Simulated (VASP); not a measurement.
# Mg3Zn13O16 (P1) in VASP: further runs

The runs below take Mg3Zn13O16 through single point, relaxation of volume and atoms at fixed shape, with PBEsol.

All numbers are computed with VASP 6.6.1; they aren't measurements. Logs are shortened: lines on timing, memory, paths and dates and some standing lists are left out, and cuts for length are marked.

## (1) The cell of the first run

The typed cell holds 64 atoms: a = 8.512 Å, b = 8.512 Å, c = 8.512 Å, α = 90.00°, β = 90.00°, γ = 90.00°.

## (2) Single point, PBEsol

INCAR

```
SYSTEM = Mg3Zn13O16
PREC     = Accurate       ! precision mode
ENCUT    = 700            ! plane-wave cutoff, eV
EDIFF    = 1E-6           ! SCF threshold, eV
ISMEAR   = -1             ! smearing method
SIGMA    = 0.05           ! smearing width, eV
LREAL    = Auto         
LASPH    = .TRUE.         ! aspherical terms in the spheres
NELM     = 120            ! most SCF steps
ALGO     = Normal         ! electronic algorithm
ISIF     = 2              ! what is computed and relaxed
LWAVE    = .FALSE.        ! write WAVECAR
LCHARG   = .FALSE.        ! write CHGCAR
GGA      = PS             ! functional
NBANDS   = 296            ! bands
ISYM     = -1           
GGA_COMPAT= .FALSE.
```

KPOINTS

```
explicit points
1
Reciprocal
  0.25000000   0.25000000   0.25000000 1
```

POSCAR

```
Mg3Zn13O16
1.0
    8.5121417412      0.0000000000      0.0000000000
    0.0000000000      8.5121417412      0.0000000000
    0.0000000000      0.0000000000      8.5121417412
O Mg Zn
32 6 26
Direct
    0.2485310000      0.9990650000      0.9999420000
    0.2497810000      0.9973030000      0.4996950000
    0.2514660000      0.4997110000      0.0002290000
    0.2505790000      0.5011990000      0.5002160000
    0.7511810000      0.9991240000      0.0000720000
    0.7502570000      0.9991090000      0.4997130000
    0.7482000000      0.4996320000      0.9999940000
    0.7496120000      0.4994420000      0.4998240000
    0.9995950000      0.2472350000      0.9972690000
    0.0003750000      0.2495020000      0.5013470000
    0.0000300000      0.7515010000      0.0020700000
    0.0022730000      0.7492140000      0.4979990000
    0.4999990000      0.2515250000      0.9975820000
    0.4998670000      0.2492530000      0.5014630000
    0.4997530000      0.7476490000      0.9998800000
    0.4982500000      0.7493120000      0.5001270000
    0.9994020000      0.9972370000      0.2474390000
    0.9998580000      0.0017180000      0.7519940000
    0.0000250000      0.5005650000      0.2496420000
    0.9997980000      0.4977340000      0.7500720000
    0.5001020000      0.9995210000      0.2495540000
    0.5002530000      0.0011290000      0.7500810000
    0.4997060000      0.4989370000      0.2479800000
    0.5001500000      0.4972430000      0.7523820000
    0.2495860000      0.2489200000      0.2497800000
    0.2499930000      0.2493360000      0.7495600000
    0.2479180000      0.7492620000      0.2525300000
    0.2497300000      0.7494320000      0.7480570000
    0.7501580000      0.2495350000      0.2500800000
    0.7499510000      0.2494600000      0.7492280000
    0.7513690000      0.7489770000      0.2506630000
    0.7503020000      0.7494050000      0.7494810000
    0.9998850000      0.9994750000      0.9996710000
    0.4998850000      0.4997510000      0.0003460000
    0.2504660000      0.7493080000      0.5005200000
    0.9999030000      0.2499450000      0.7490530000
    0.9994000000      0.7486800000      0.2499710000
    0.5000720000      0.2490140000      0.7493360000
    0.0000600000      0.9991570000      0.4996640000
    0.9997670000      0.4993280000      0.9997760000
    0.0000130000      0.4995460000      0.4998090000
    0.4997930000      0.9995770000      0.9997860000
    0.5000460000      0.9993400000      0.4996390000
    0.5000820000      0.4993370000      0.4999430000
    0.2498180000      0.2494110000      0.9995980000
    0.2500600000      0.2493790000      0.4995760000
    0.2497280000      0.7494110000      0.0002360000
    0.7498690000      0.2494180000      0.9996680000
    0.7499820000      0.2492840000      0.4995510000
    0.7498290000      0.7495300000      0.9999330000
    0.7499310000      0.7492790000      0.5000400000
    0.2497160000      0.9989960000      0.2498660000
    0.2498830000      0.9994280000      0.7498240000
    0.2497820000      0.4992280000      0.2501760000
    0.2501950000      0.4994670000      0.7500720000
    0.7498550000      0.9992360000      0.2498720000
    0.7501090000      0.9994230000      0.7498230000
    0.7497730000      0.4992430000      0.2500070000
    0.7497320000      0.4994570000      0.7498270000
    0.9998570000      0.2490620000      0.2495880000
    0.9999000000      0.7493880000      0.7499270000
    0.4998160000      0.2492710000      0.2495360000
    0.4997290000      0.7493580000      0.2499880000
    0.5000550000      0.7493610000      0.7501180000
```

Potentials or basis: VASP PAW PBE potentials, release 64 (O, Mg, Zn).

Run with:

```bash
$ cat potpaw_PBE.64/O/POTCAR potpaw_PBE.64/Mg/POTCAR potpaw_PBE.64/Zn/POTCAR > POTCAR
$ mpirun -np 1 vasp_std > vasp.out
```

OUTCAR:

```text
SYSTEM = Mg3Zn13O16
   PREC = Accurate
   ENCUT = 700
   EDIFF = 1E-6
   ISMEAR = -1
   LREAL = Auto
   LASPH = .TRUE.
   NELM = 120
   ISIF = 2
   GGA = PS
   ISYM = -1

 ion  position               nearest neighbor table
   1  0.249  0.999  1.000-  33 2.12  47 2.13  52 2.13  53 2.13  45 2.13  42 2.14
   2  0.250  0.997  0.500-  35 2.11  39 2.13  52 2.13  53 2.13  43 2.13  46 2.15
   3  0.251  0.500  0.000-  34 2.11  47 2.13  54 2.13  55 2.13  45 2.13  40 2.14
   4  0.251  0.501  0.500-  35 2.11  44 2.12  55 2.13  54 2.13  41 2.13  46 2.14
   5  0.751  0.999  0.000-  33 2.12  50 2.12  56 2.13  57 2.13  48 2.13  42 2.14
   6  0.750  0.999  0.500-  39 2.13  51 2.13  56 2.13  57 2.13  49 2.13  43 2.13
[... 67 lines left out ...]
                            38 3.01  33 3.01  42 3.01  39 3.01  61 3.01  46 3.01  64 3.01  43 3.01
  54  0.250  0.499  0.250-  19 2.13  23 2.13   3 2.13   4 2.13  27 2.13  25 2.13  46 3.00  41 3.01
                            37 3.01  34 3.01  62 3.01  44 3.01  63 3.01  60 3.01  47 3.01  45 3.01
  55  0.250  0.499  0.750-   4 2.13  28 2.13  24 2.13  26 2.13   3 2.13  20 2.13  35 3.01  45 3.01
                            64 3.01  36 3.01  34 3.01  44 3.01  47 3.01  40 3.01  61 3.01  38 3.01
  56  0.750  0.999  0.250-  17 2.12  21 2.13   5 2.13   6 2.13  31 2.13  29 2.13  43 3.01  50 3.01
                            49 3.01  60 3.01  39 3.01  63 3.01  62 3.01  37 3.01  51 3.01  42 3.01
  57  0.750  0.999  0.750-  18 2.13  22 2.13  32 2.13  30 2.13   6 2.13   5 2.13  33 3.01  38 3.01
                            61 3.01  48 3.01  51 3.01  50 3.01  39 3.01  64 3.01  49 3.01  43 3.01
  58  0.750  0.499  0.250-  29 2.13  31 2.13   8 2.13   7 2.13  23 2.13  19 2.13  37 3.00  49 3.01
                            34 3.01  44 3.01  62 3.01  41 3.01  51 3.01  63 3.01  48 3.01  40 3.01
  59  0.750  0.499  0.750-  24 2.12  32 2.13  30 2.13   8 2.13  20 2.13   7 2.13  44 3.01  64 3.01
                            51 3.01  36 3.01  48 3.01  40 3.01  61 3.01  38 3.01  50 3.01  41 3.01
  60  1.000  0.249  0.250-  29 2.13  25 2.13  19 2.14  10 2.14  17 2.14   9 2.15  33 3.01  56 3.01
                            49 3.01  48 3.01  52 3.01  45 3.01  39 3.01  40 3.01  54 3.01  46 3.01
  61  1.000  0.749  0.750-  32 2.12  28 2.13  20 2.14  12 2.14  11 2.15  18 2.15  57 3.01  33 3.01
                            51 3.01  40 3.01  41 3.01  35 3.01  53 3.01  39 3.01  50 3.01  59 3.01
  62  0.500  0.249  0.250-  23 2.13  21 2.13  25 2.13  29 2.13  14 2.14  13 2.14  42 3.01  34 3.01
                            46 3.01  48 3.01  58 3.01  45 3.01  54 3.01  43 3.01  56 3.01  49 3.01
  63  0.500  0.749  0.250-  15 2.13  16 2.13  21 2.13  23 2.13  31 2.14  27 2.14  34 3.00  43 3.01
                            52 3.01  47 3.01  35 3.01  44 3.01  56 3.01  54 3.01  50 3.01  58 3.01
  64  0.500  0.749  0.750-  15 2.13  16 2.13  32 2.13  28 2.13  22 2.14  24 2.15  35 3.00  59 3.01
                            50 3.01  55 3.01  34 3.01  42 3.01  51 3.01  57 3.01  44 3.01  53 3.01

IMPORTANT INFORMATION: All symmetrisations will be switched off!
NOSYMM: (Re-)initialisation of all symmetry stuff for point group C_1.

----------------------------------------------------------------------------------------

                                     Primitive cell

  volume of cell :     616.7605

  direct lattice vectors                    reciprocal lattice vectors
     8.512141741  0.000000000  0.000000000     0.117479247  0.000000000  0.000000000
     0.000000000  8.512141741  0.000000000     0.000000000  0.117479247  0.000000000
     0.000000000  0.000000000  8.512141741     0.000000000  0.000000000  0.117479247

  length of vectors
     8.512141741  8.512141741  8.512141741     0.117479247  0.117479247  0.117479247

  position of ions in fractional coordinates (direct lattice)
     0.248531000  0.999065000  0.999942000
     0.249781000  0.997303000  0.499695000
     0.251466000  0.499711000  0.000229000
     0.250579000  0.501199000  0.500216000
     0.751181000  0.999124000  0.000072000
[... 49 lines left out ...]
   TEBEG  =    0.0;   TEEND  =   0.0 temperature during run
   PSTRESS=    0.0 pullay stress
   NELECT =     516.0000    total number of electrons
   NUPDOWN=      -1.0000    fix difference up-down
   EMIN   =  10.00;   EMAX   =-10.00  energy-range for DOS
   EFERMI =   0.00;   METHOD = LEGACY
   ISMEAR =    -1;   SIGMA  =   0.05  broadening in eV -4-tet -1-fermi 0-gaus
   EFERMI_NEDOS =   21; number of points for ismear=-14 and -15
   IALGO  =     38    algorithm
   IMIX   =      4    mixing-type and parameters
     AMIX     =   0.40;   BMIX     =  1.00
     AMIX_MAG =   1.60;   BMIX_MAG =  1.00
  volume/ion in A,a.u.               =       9.64        65.03
  Fermi-wavevector in a.u.,A,eV,Ry     =   1.542597  2.915086 32.376509  2.379606
  Thomas-Fermi vector in A             =   2.648379
   LORBIT       =      0    0 simple, 1 ext, 2 COOP (PROOUT), +10 PAW based schemes
   GGA     = PS    functional components
   LHFCALC =     F    Hartree Fock is set to
   AEXX    =    0.0000 exact exchange contribution
   IVDW    =     0    specifies the selected vdW correction
   LEPSILON=     F    determine dielectric tensor
   LRPA    =     F    only Hartree local field effects (RPA)
 non-spin polarized calculation
  energy-cutoff  :      700.00
  volume of cell :      616.76
 maximum number of plane-waves:     25944
 NGX is ok and might be reduce to    80

 number of electron     515.9999910 magnetization

 Free energy of the ion-electron system (eV)
  ---------------------------------------------------
  ext. energy  EPLUGINS =         0.00000000
  ---------------------------------------------------
  free energy    TOTEN  =      -322.05938566 eV

  energy without entropy =     -322.05938566  energy(sigma->0) =     -322.05938566

 E-fermi :   4.0575     XC(G=0): -12.3612

 val. band max:        2.7694442053   @ k =   0.2500   0.2500   0.2500
 cond. band min:       5.3983037729   @ k =   0.2500   0.2500   0.2500
 fundamental gap:      2.6288595676
 Fermi energy:         4.0574874670

 k-point     1 :       0.2500    0.2500    0.2500
  band No.  band energies     occupation
      1     -15.4602      2.00000
      2     -15.0793      2.00000
      3     -15.0548      2.00000
      4     -15.0143      2.00000
      5     -14.7402      2.00000
      6     -14.7162      2.00000
[... 262 lines left out ...]
    269       8.5152      0.00000
    270       8.6600      0.00000
 [bands above 270 left out]

------------------------ aborting loop because EDIFF is reached ----------------------------------------

  FORCE on cell =-STRESS in cart. coord.  units (eV):
  Direction    XX          YY          ZZ          XY          YZ          ZX
  --------------------------------------------------------------------------------------
  -------------------------------------------------------------------------------------
  Total        2.5825717      2.7694173      2.8044226     -0.9188307     -1.0590744     -0.7920854
  in kB        6.7088245      7.1941990      7.2851333     -2.3868743     -2.7511895     -2.0576241
  external PRESSURE =       7.0627189 kB  Pullay stress =       0.0000000 kB

 VOLUME and BASIS-vectors are now :
 -----------------------------------------------------------------------------
  energy-cutoff  :      700.00
  volume of cell :      616.76
      direct lattice vectors                 reciprocal lattice vectors
     8.512141741  0.000000000  0.000000000     0.117479247  0.000000000  0.000000000
     0.000000000  8.512141741  0.000000000     0.000000000  0.117479247  0.000000000
     0.000000000  0.000000000  8.512141741     0.000000000  0.000000000  0.117479247

 POSITION                                       TOTAL-FORCE (eV/Angst)
 -----------------------------------------------------------------------------------
      2.11553      8.50418      8.51165        -0.052659     -0.002764     -0.007234
      2.12617      8.48918      4.25347         0.003972     -0.037462     -0.007032
      2.14051      4.25361      0.00195         0.053606      0.006910      0.005889
      2.13296      4.26628      4.25791         0.005174      0.051941     -0.000235
      6.39416      8.50469      0.00061         0.053405      0.006551      0.004507
      6.38629      8.50456      4.25363        -0.008448      0.000769     -0.002126
[... 56 lines left out ...]
      4.25376      6.37864      2.12793        -0.000846     -0.005026      0.004784
      4.25654      6.37867      6.38511         0.000789     -0.005147      0.001731
 -----------------------------------------------------------------------------------
    total drift:                               -0.030168     -0.227573     -0.044379

  FREE ENERGIE OF THE ION-ELECTRON SYSTEM (eV)
  ---------------------------------------------------
  free  energy   TOTEN  =      -322.0593856639 eV

  energy  without entropy=     -322.0593856638  energy(sigma->0) =     -322.05938566
```

Wall time 10 min (1 thread of Intel Xeon 6975P-C (Granite Rapids), shared host); peak memory 1.1 GiB.

Results:

```
Free energy            : -322.0594 eV
Pressure               : 0.7 GPa
Largest force          : 0.079 eV/Å
Band gap on the k mesh : 2.63 eV
```

Forces on the atoms (eV/Å):
```
O   -0.053 -0.003 -0.007
O    0.004 -0.037 -0.007
O    0.054  0.007  0.006
O    0.005  0.052  0.000
O    0.053  0.007  0.005
O   -0.008  0.001 -0.002
O   -0.049  0.006  0.001
O    0.005  0.009 -0.005
O   -0.002 -0.040 -0.045
O   -0.001  0.003  0.047
O    0.004  0.052  0.055
O    0.035  0.008 -0.037
O   -0.004  0.042 -0.042
O    0.004  0.008  0.052
O   -0.003 -0.047 -0.001
O   -0.054 -0.005 -0.008
O   -0.007 -0.050 -0.050
O    0.016  0.057  0.053
O   -0.007  0.049 -0.002
O   -0.003 -0.045 -0.001
O   -0.005  0.002  0.003
O    0.007  0.057  0.005
O   -0.001  0.002 -0.048
O   -0.004 -0.041  0.031
O    0.004  0.010  0.008
O    0.001  0.003 -0.010
O   -0.042  0.003  0.039
O   -0.006 -0.007 -0.048
O   -0.005 -0.001 -0.002
O    0.001 -0.002 -0.003
O    0.055  0.010 -0.005
O   -0.005  0.002  0.004
Mg  -0.004  0.000  0.007
Mg   0.000  0.010  0.008
Mg   0.007  0.002  0.002
Mg   0.001  0.003  0.002
Mg  -0.004  0.008  0.002
Mg  -0.002 -0.005 -0.005
Zn  -0.001 -0.001 -0.002
Zn   0.000 -0.007  0.001
Zn   0.002 -0.010 -0.001
Zn   0.002 -0.005 -0.001
Zn   0.002 -0.005  0.002
Zn   0.001 -0.012  0.001
Zn   0.002 -0.002 -0.001
Zn   0.000 -0.008 -0.001
Zn  -0.002 -0.004  0.003
Zn  -0.003 -0.005 -0.007
Zn   0.004 -0.003 -0.001
Zn   0.001 -0.007  0.005
Zn   0.003 -0.002 -0.004
Zn  -0.003  0.000  0.002
Zn  -0.003 -0.002  0.000
Zn   0.003 -0.004  0.000
Zn   0.004 -0.012  0.003
Zn   0.002 -0.004 -0.003
Zn   0.001  0.000 -0.003
Zn  -0.002 -0.011 -0.003
Zn  -0.004 -0.012  0.004
Zn  -0.001 -0.001 -0.002
Zn   0.005  0.001 -0.001
Zn   0.001 -0.004 -0.001
Zn  -0.001 -0.005  0.005
Zn   0.001 -0.005  0.002
```

Caveat: the PAW data sets were made with another functional, which shifts forces and pressure a little; a shifted mesh leaves out Γ, where band edges can lie.

(Continued in part 2 of 2.)
